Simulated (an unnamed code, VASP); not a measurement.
This is a calculation of Si2Ni for VASP 6.6.1.

Contents of INCAR:

```
SYSTEM = Si2Ni
PREC = Accurate ; ENCUT = 520
EDIFF = 1E-6 ; ISMEAR = -1
SIGMA = 0.05 ; LREAL = .FALSE.
LASPH = .TRUE. ; NELM = 150
ALGO = Normal ; ISIF = 2
LWAVE = .FALSE. ; LCHARG = .TRUE.
ISPIN = 2 ; MAGMOM = 1 0 0
LORBIT = 11 ; LMAXMIX = 4
LELF = .TRUE. ; LVHAR = .TRUE.
NBANDS = 20
```

File KPOINTS:

```
Automatic mesh
0
G
  9 9 9
  0 0 0
```

POSCAR

```
Si2Ni
1.0
    0.0000000000      2.7385698685      2.7385698685
    2.7385698685      0.0000000000      2.7385698685
    2.7385698685      2.7385698685      0.0000000000
Ni Si
1 2
Direct
    0.0000000000      0.0000000000      0.0000000000
    0.7500000000      0.7500000000      0.7500000000
    0.2500000000      0.2500000000      0.2500000000
```

Potentials or basis: VASP PAW LDA potentials, release 64 (Ni, Si).

The run is started by

```console
$ cat potpaw_LDA.64/Ni/POTCAR potpaw_LDA.64/Si/POTCAR > POTCAR
$ mpirun -np 1 vasp_std > vasp.out
```

Problem. Translate it to the unnamed code. Potentials there: unnamed-code PAW.

Solution. As run (the cutoff follows the program's own potentials):

Contents of input.yaml:

```yaml
crystal:
  lattice:
    - [0.0, 2.7385698685, 2.7385698685]
    - [2.7385698685, 0.0, 2.7385698685]
    - [2.7385698685, 2.7385698685, 0.0]
  atoms:
    - { symbol: Ni, position: [0.0, 0.0, 0.0], spin: 1.0 }
    - { symbol: Si, position: [0.75, 0.75, 0.75] }
    - { symbol: Si, position: [0.25, 0.25, 0.25] }
hamiltonian:
  xc: lda
  pseudopotentials: { kind: paw }
magnetization:
  spin_polarized: true
kpoints:
  mp_grid: { grid: [9, 9, 9] }
scf:
  occupations: { method: fermi_dirac, width: 0.05 }
output:
  forces: true
  stress: true
  eigenvalues: true
```

Potentials or basis: unnamed-code PAW.

Run with:

```console
$ dft run input.yaml --threads 2 --pin off --max-ram 5632MiB --backend cpu --events-out ev --progress --plain --runs-dir out
```

Both were run:

|  | VASP | unnamed code | unnamed code less VASP |
| --- | --- | --- | --- |
| gap on the k mesh at the Fermi level (eV) | none | none | - |
| pressure (GPa) | -9.4 | -9.6 | -0.23 |
| net moment per atom (μB) | 0.00 | 0.00 | 0.000 |

LDA's correlation is that of Perdew and Zunger in VASP and of Perdew and Wang (1992) in the unnamed code. A gap of «none» marks a metal or a gap that the smearing closes. VASP's potentials hold 18 valence electrons a cell and the unnamed code's 26, so a difference there can come from the potentials and not from the codes.

How long it took:

|  | VASP | unnamed code |
| --- | --- | --- |
| wall time | not given | 2.9 s |
| run on | 1 core | 2 threads |
| processor | Intel Xeon Platinum 8488C (Sapphire Rapids) | AMD EPYC 7R43 (Zen 3) |
| launch command | `mpirun -np 1 vasp_std > vasp.out` | `dft run input.yaml --threads 2 --pin off --max-ram 5632MiB --backend cpu --events-out ev --progress --plain --runs-dir out` |

Each time is that of a single run on a shared host, so it is rough. A time includes anything else that the run computed. The unnamed code was a development build. These times show the scale of the cost.
